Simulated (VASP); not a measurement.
# Fe8CSe8 (a cell with a defect) in VASP: single point with PBE

Aim: the single point of Fe8CSe8 (a cell with a defect) with PBE.

Everything below comes from runs of VASP 6.6.1. Logs are shortened: lines on timing, memory, paths and dates and some standing lists are left out, and cuts for length are marked.

**1. The cell of the first run**

The cell holds a defect, 17 atoms: a = 7.272 Å, b = 6.298 Å, c = 5.946 Å, α = 90.00°, β = 90.00°, γ = 90.00°.

**2. Single point, PBE, collinear spin**

INCAR

```
  PREC = Accurate
  ENCUT = 520
  EDIFF = 1E-6
  ISMEAR = 0
  SIGMA = 0.05
  LREAL = F
  LASPH = T
  NELM = 200
  ALGO = Normal
  ISIF = 2
  LWAVE = F
  LCHARG = F
  ISPIN = 2
  MAGMOM = 2.81 1.8 2.26 1.97 2.81 1.81 2.59 0.92 0 0 0 0 0.07 0 0 0 -0.14
  LORBIT = 11
  LMAXMIX = 4
  GGA = PE
  NBANDS = 76
  GGA_COMPAT = F
```

KPOINTS

```
regular mesh
0
Gamma
  2 2 2
```

POSCAR

```
Fe8CSe8
1.0
   -3.6360000000     -6.2977370000      0.0000000000
    5.4540000000     -3.1488680000      0.0000000000
    0.0000000000      0.0000000000      5.9460000000
Fe Se C
8 8 1
Direct
    0.7354581811      0.4673199388     -0.0742904474
    0.7852427523      0.5150173538      0.5126934073
    0.4964544294      0.0718244051     -0.0788868147
    0.5020530181      0.0273219240      0.5109483687
    0.2683805495      0.4686763253     -0.0765988900
    0.2092200166      0.5214910122      0.5076183989
    0.0014615756     -0.0088398810      0.0455033636
    0.0012568921     -0.0946021160      0.4780095863
    0.4983969896      0.3610646231      0.3069601413
    0.5020439810      0.7101844362      0.7485440632
    0.2623270624      0.8322877152      0.2452066936
    0.2070558814      0.1342064878      0.7355364951
   -0.0015444467      0.3358475233      0.2242662294
    0.0000547707      0.6732200488      0.8037628658
    0.7408046785      0.8288032290      0.2465729902
    0.7924696159      0.1298605653      0.7408089472
    0.5035331269      0.3610811238      0.9581897074
```

Potentials or basis: VASP PAW PBE potentials, release 64 (Fe, Se, C).

The run is started by

```console
$ cat potpaw_PBE.64/Fe/POTCAR potpaw_PBE.64/Se/POTCAR potpaw_PBE.64/C/POTCAR > POTCAR
$ mpirun -np 1 vasp_std > vasp.out
```

OUTCAR:

```text
PREC = Accurate
   ENCUT = 520
   EDIFF = 1E-6
   ISMEAR = 0
   LREAL = F
   LASPH = T
   NELM = 200
   ISIF = 2
   ISPIN = 2
   LORBIT = 11
   GGA = PE

 ion  position               nearest neighbor table
   1  0.735  0.467  0.926-  17 1.82  16 2.43  14 2.43   2 2.50  10 2.52  13 2.74   9 2.93   3 3.04

   2  0.785  0.515  0.513-   1 2.50  14 2.54  15 2.55  13 2.57   9 2.61  10 2.78  16 2.78   8 2.92
                             6 3.08
   3  0.496  0.072  0.921-  17 1.84  12 2.41  16 2.43   4 2.46  10 2.50   9 2.93   5 3.00   1 3.04
[... 9 lines left out ...]
   9  0.498  0.361  0.307-  17 2.07   4 2.43   2 2.61   6 2.62   5 2.91   1 2.93   3 2.93
  10  0.502  0.710  0.749-   4 2.45   3 2.50   5 2.51   1 2.52   2 2.78   6 2.83
  11  0.262  0.832  0.245-   8 2.39   7 2.45   6 2.53   4 2.65
  12  0.207  0.134  0.736-   3 2.41   5 2.43   7 2.54   8 2.58   4 2.62   6 2.79
  13  0.998  0.336  0.224-   7 2.42   6 2.56   2 2.57   1 2.74   5 2.78
  14  0.000  0.673  0.804-   8 2.43   1 2.43   5 2.44   7 2.46   6 2.52   2 2.54
  15  0.741  0.829  0.247-   8 2.39   7 2.46   2 2.55   4 2.65
  16  0.792  0.130  0.741-   1 2.43   3 2.43   7 2.52   4 2.60   8 2.60   2 2.78
  17  0.504  0.361  0.958-   1 1.82   3 1.84   5 1.85   9 2.07

  LATTYP: Found a simple orthorhombic cell.
 ALAT       =     5.9460000000
 B/A-ratio  =     1.0591551551
 C/A-ratio  =     1.2230071020

  Lattice vectors:

 A1 = (   0.0000000000,   0.0000000000,  -5.9460000000)
 A2 = (   5.4540000000,  -3.1488680000,   0.0000000000)
 A3 = (  -3.6360000000,  -6.2977370000,   0.0000000000)

Analysis of symmetry for initial positions (statically):
=====================================================================
 Subroutine PRICEL returns:
 Original cell was already a primitive cell.

 Routine SETGRP: Setting up the symmetry group for a
 simple orthorhombic supercell.

 Subroutine GETGRP returns: Found  1 space group operations
 (whereof  1 operations were pure point group operations)
 out of a pool of  8 trial point group operations.

The static configuration has the point symmetry C_1 .

Analysis of symmetry for dynamics (positions and initial velocities):
=====================================================================
 Subroutine PRICEL returns:
 Original cell was already a primitive cell.

 Routine SETGRP: Setting up the symmetry group for a
 simple orthorhombic supercell.

 Subroutine GETGRP returns: Found  1 space group operations
 (whereof  1 operations were pure point group operations)
 out of a pool of  8 trial point group operations.

The dynamic configuration has the point symmetry C_1 .

Analysis of structural, dynamic, and magnetic symmetry:
=====================================================================
 Subroutine PRICEL returns:
 Original cell was already a primitive cell.

 Routine SETGRP: Setting up the symmetry group for a
 simple orthorhombic supercell.

 Subroutine GETGRP returns: Found  1 space group operations
 (whereof  1 operations were pure point group operations)
 out of a pool of  8 trial point group operations.

The overall configuration has the point symmetry C_1 .

 Subroutine INISYM returns: Found  1 space group operations
 (whereof  1 operations are pure point group operations),
 and found     1 'primitive' translations

----------------------------------------------------------------------------------------

                                     Primitive cell

  volume of cell :     272.3098

  direct lattice vectors                    reciprocal lattice vectors
    -3.636000000 -6.297737000  0.000000000    -0.068756867 -0.119090402  0.000000000
     5.454000000 -3.148868000  0.000000000     0.137513757 -0.079393601  0.000000000
     0.000000000  0.000000000  5.946000000     0.000000000  0.000000000  0.168180289

  length of vectors
     7.272000228  6.297736552  5.946000000     0.137513747  0.158787207  0.168180289

  position of ions in fractional coordinates (direct lattice)
     0.735458181  0.467319939  0.925709553
     0.785242752  0.515017354  0.512693407
     0.496454429  0.071824405  0.921113185
[... 72 lines left out ...]
   number of dos      NEDOS =    301   number of ions     NIONS =     17
   total plane-waves  NPLWV = 124416
   dimension x,y,z NGX =    54 NGY =   48 NGZ =   48
   dimension x,y,z NGXF=   108 NGYF=   96 NGZF=   96
   ions per type =               8   8   1
   NGX,Y,Z   is equivalent  to a cutoff of  12.34, 12.67, 13.42 a.u.
   NGXF,Y,Z  is equivalent  to a cutoff of  24.69, 25.34, 26.84 a.u.
 SYSTEM =  unknown system
   PREC   = accura    normal or accurate (medium, high low for compatibility)
   ISTART =      0    job   : 0-new  1-cont  2-samecut
   ICHARG =      2    charge: 1-file 2-atom 10-const
   ISPIN  =      2    spin polarized calculation?
   LNONCOLLINEAR =      F non collinear calculations
   LSORBIT =      F    spin-orbit coupling
   LASPH  =      T    aspherical Exc in radial PAW
   ENCUT  =  520.0 eV  38.22 Ry    6.18 a.u.  13.52 11.71 11.06*2*pi/ulx,y,z
   NELM   =    200;   NELMIN=  2; NELMDL= -5     # of ELM steps
   EDIFF  = 0.1E-05   stopping-criterion for ELM
   LREAL  =      F    real-space projection
   EDIFFG = 0.1E-04   stopping-criterion for IOM
   NSW    =      0    number of steps for IOM
   IBRION =     -1    ionic relax: 0-MD 1-quasi-New 2-CG
   NFREE  =      0    steps in history (QN), initial steepest desc. (CG)
   ISIF   =      2    stress and relaxation
   ISYM   =      2    0-nonsym 1-usesym 2-fastsym
   POTIM  = 0.5000    time-step for ionic-motion
   TEBEG  =    0.0;   TEEND  =   0.0 temperature during run
   PSTRESS=    0.0 pullay stress
   NELECT =     116.0000    total number of electrons
   NUPDOWN=      -1.0000    fix difference up-down
   EMIN   =  10.00;   EMAX   =-10.00  energy-range for DOS
   EFERMI =   0.00;   METHOD = LEGACY
   ISMEAR =     0;   SIGMA  =   0.05  broadening in eV -4-tet -1-fermi 0-gaus
   EFERMI_NEDOS =   21; number of points for ismear=-14 and -15
   IALGO  =     38    algorithm
   IMIX   =      4    mixing-type and parameters
     AMIX     =   0.40;   BMIX     =  1.00
     AMIX_MAG =   1.60;   BMIX_MAG =  1.00
  volume/ion in A,a.u.               =      16.02       108.10
  Fermi-wavevector in a.u.,A,eV,Ry     =   1.231799  2.327762 20.644501  1.517328
  Thomas-Fermi vector in A             =   2.366594
   LORBIT       =     11    0 simple, 1 ext, 2 COOP (PROOUT), +10 PAW based schemes
   GGA     = PE    functional components
   LHFCALC =     F    Hartree Fock is set to
   AEXX    =    0.0000 exact exchange contribution
   IVDW    =     0    specifies the selected vdW correction
   LEPSILON=     F    determine dielectric tensor
   LRPA    =     F    only Hartree local field effects (RPA)
 spin polarized calculation
 Gauss-broadening in eV      SIGMA  =   0.05
  energy-cutoff  :      520.00
  volume of cell :      272.31
 maximum number of plane-waves:      7344
   NGX = 27   NGY = 23   NGZ = 23

 number of electron     116.0000008 magnetization      18.8470290

 Free energy of the ion-electron system (eV)
  ---------------------------------------------------
  ext. energy  EPLUGINS =         0.00000000
  ---------------------------------------------------
  free energy    TOTEN  =      -100.90088987 eV

  energy without entropy =     -100.88718436  energy(sigma->0) =     -100.89403712

 E-fermi :   5.7356     XC(G=0): -11.1519

 val. band max:        5.7262158267   @ k =   0.5000   0.5000   0.0000
 cond. band min:       5.7381132394   @ k =   0.0000   0.5000   0.0000
 fundamental gap:      0.0118974127
 Fermi energy:         5.7356082946

 spin component 1

 k-point     1 :       0.0000    0.0000    0.0000
  band No.  band energies     occupation
      1      -9.8277      1.00000
      2      -8.7388      1.00000
      3      -8.1532      1.00000
      4      -8.0445      1.00000
      5      -8.0018      1.00000
      6      -7.7613      1.00000
[... 573 lines left out ...]
     69       5.7046      0.80940
     70       6.1145      0.00000
 Fermi energy:         5.7356082946

 spin component 2

 k-point     1 :       0.0000    0.0000    0.0000
  band No.  band energies     occupation
      1      -9.7686      1.00000
      2      -8.7043      1.00000
      3      -8.1067      1.00000
      4      -8.0000      1.00000
      5      -7.9437      1.00000
      6      -7.7082      1.00000
[... 573 lines left out ...]
     69       7.3190      0.00000
     70       7.5841      0.00000
 [bands above 70 left out]

------------------------ aborting loop because EDIFF is reached ----------------------------------------

  FORCE on cell =-STRESS in cart. coord.  units (eV):
  Direction    XX          YY          ZZ          XY          YZ          ZX
  --------------------------------------------------------------------------------------
  -------------------------------------------------------------------------------------
  Total        4.1513472      4.5245209     -1.9250731     -0.4368768     -0.0885056      0.0515976
  in kB       24.4251007     26.6207264    -11.3264687     -2.5704332     -0.5207365      0.3035825
  external PRESSURE =      13.2397861 kB  Pullay stress =       0.0000000 kB

 VOLUME and BASIS-vectors are now :
 -----------------------------------------------------------------------------
  energy-cutoff  :      520.00
  volume of cell :      272.31
      direct lattice vectors                 reciprocal lattice vectors
    -3.636000000 -6.297737000  0.000000000    -0.068756867 -0.119090402  0.000000000
     5.454000000 -3.148868000  0.000000000     0.137513757 -0.079393601  0.000000000
     0.000000000  0.000000000  5.946000000     0.000000000  0.000000000  0.168180289

 POSITION                                       TOTAL-FORCE (eV/Angst)
 -----------------------------------------------------------------------------------
     -0.12536     -6.10325      5.50427        -0.412988     -0.706026     -0.399461
     -0.04624     -6.56697      3.04847         0.068453     -0.423446     -0.188322
     -1.41338     -3.35270      5.47694        -0.301401      0.240495     -0.121018
     -1.67645     -3.24783      3.03810        -0.477273      0.267423     -0.573812
      1.58033     -3.16599      5.49054         0.136005      0.548345     -0.417475
      2.08349     -2.95972      3.01830         0.287466      0.111823     -0.154163
[... 9 lines left out ...]
     -2.17316     -5.39968      4.40485         0.268735     -0.028830     -0.188039
      0.13849     -4.30812      5.69740         0.416384      0.079535      1.271370
 -----------------------------------------------------------------------------------
    total drift:                                0.000366     -0.000047      0.000455

  FREE ENERGIE OF THE ION-ELECTRON SYSTEM (eV)
  ---------------------------------------------------
  free  energy   TOTEN  =      -100.9008898711 eV

  energy  without entropy=     -100.8871843646  energy(sigma->0) =     -100.89403712

 total charge

# of ion       s       p       d       tot
------------------------------------------
    1        0.409   0.490   6.394   7.293
    2        0.332   0.351   6.202   6.885
    3        0.397   0.465   6.414   7.276
    4        0.356   0.387   6.257   7.001
    5        0.399   0.473   6.377   7.249
    6        0.333   0.352   6.203   6.888
[... 9 lines left out ...]
   16        1.469   2.301   0.079   3.848
   17        0.925   1.466   0.000   2.391
--------------------------------------------------
tot         15.601  23.255  51.109  89.965

 magnetization (x)

# of ion       s       p       d       tot
------------------------------------------
    1        0.026   0.030   2.050   2.106
    2        0.022   0.022   2.803   2.847
    3        0.021   0.020   2.048   2.089
    4        0.022   0.026   2.503   2.552
    5        0.027   0.029   2.101   2.157
    6        0.021   0.022   2.795   2.838
[... 9 lines left out ...]
   16        0.023  -0.018   0.004   0.009
   17       -0.016  -0.083   0.000  -0.099
--------------------------------------------------
tot          0.319   0.158  17.818  18.294
```

Wall time 19 min (1 thread of Intel Xeon 8259CL, shared host); peak memory 0.57 GiB.

Results:

* Free energy: -100.9009 eV
* Pressure: 1.3 GPa
* Largest force: 1.340 eV/Å
* Net moment: 18.85 μB per cell
* Site moments: Fe +2.11, +2.85, +2.09, +2.55, +2.16, +2.84, +1.02, +2.58; Se +0.02, +0.03, +0.01, +0.07 (each value once); C -0.10 μB
* Valence electrons inside the program's atomic spheres: Fe 7.29, 6.88, 7.28, 7.00, 7.25, 6.89, 7.18, 7.06; Se 3.82, 3.83, 3.84, 3.85, 3.90 (each value once); C 2.39

Forces in eV/Å, atoms in the order of the input:
```
Fe  -0.413 -0.706 -0.399
Fe   0.068 -0.423 -0.188
Fe  -0.301  0.240 -0.121
Fe  -0.477  0.267 -0.574
Fe   0.136  0.548 -0.417
Fe   0.287  0.112 -0.154
Fe   0.119 -0.066  0.110
Fe  -0.227  0.146 -0.125
Se  -0.037  0.032  0.989
Se  -0.464  0.312  0.019
Se   0.200 -0.163 -0.107
Se   0.109 -0.143 -0.167
Se  -0.067  0.062  0.041
Se   0.105 -0.147  0.104
Se   0.277 -0.121 -0.093
Se   0.269 -0.029 -0.188
C    0.416  0.080  1.271
```

Caveat: the k points lie up to 0.53 Å⁻¹ apart. With open d or f shells a metallic result of PBE can be an artefact of self-interaction; +U or a hybrid may open a gap.
